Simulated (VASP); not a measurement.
Set up this calculation in VASP 6.6.1, as the native input.

```yaml
Task: single point
Functional: LDA
Potentials_or_basis: VASP PAW LDA potentials, release 64 (Bi_d, Br, O)
Cutoff: 520 eV
k_mesh: 8 × 8 × 4
Occupations: gaussian, width 0.05 eV
Spin: no spin polarisation
Dipole_correction: no
Further_INCAR_settings: ALGO = Normal; EDIFF = 1e-07; NBANDS = 37
```

The structure of BiBrO lies in POSCAR:

```
BiBrO
1.0
    4.0767000000      0.0000000000      0.0000000000
    0.0000000000      4.0767000000      0.0000000000
    0.0000000000      0.0000000000      8.0182000000
Bi Br O
2 2 2
Direct
    0.0000000000      0.5000000000      0.1575579020
    0.5000000000      0.0000000000      0.8424420980
    0.0000000000      0.5000000000      0.6517216503
    0.5000000000      0.0000000000      0.3482783497
    0.0000000000      0.0000000000      0.0000000000
    0.5000000000      0.5000000000      0.0000000000
```

One way to write it, as run:

INCAR

```
SYSTEM = BiBrO
PREC = Accurate
ENCUT = 520
EDIFF = 1E-7
ISMEAR = 0
SIGMA = 0.05
LREAL = .FALSE.
LASPH = .TRUE.
NELM = 60
ALGO = Normal
ISIF = 2
LWAVE = .FALSE.
LCHARG = .FALSE.
NBANDS = 37
```

KPOINTS

```
regular mesh
0
G
  8 8 4
  0 0 0
```

Potentials or basis: VASP PAW LDA potentials, release 64 (Bi_d, Br, O).

Launch:

```console
$ cat potpaw_LDA.64/Bi_d/POTCAR potpaw_LDA.64/Br/POTCAR potpaw_LDA.64/O/POTCAR > POTCAR
$ mpirun -np 1 vasp_std > vasp.out
```

Results of the run:

The pressure is -8.9 GPa. The largest force is 0.923 eV/Å and the band gap on the k mesh is 1.85 eV (least direct gap 1.96 eV).

Caveat: the cell stands under tension; spin-orbit coupling is left out, which moves the levels of the heavy elements.

Wall time 2.8 min on 1 thread of Intel(R) Xeon(R) Platinum 8488C (Sapphire Rapids) (shared host), peak memory 0.31 GiB.
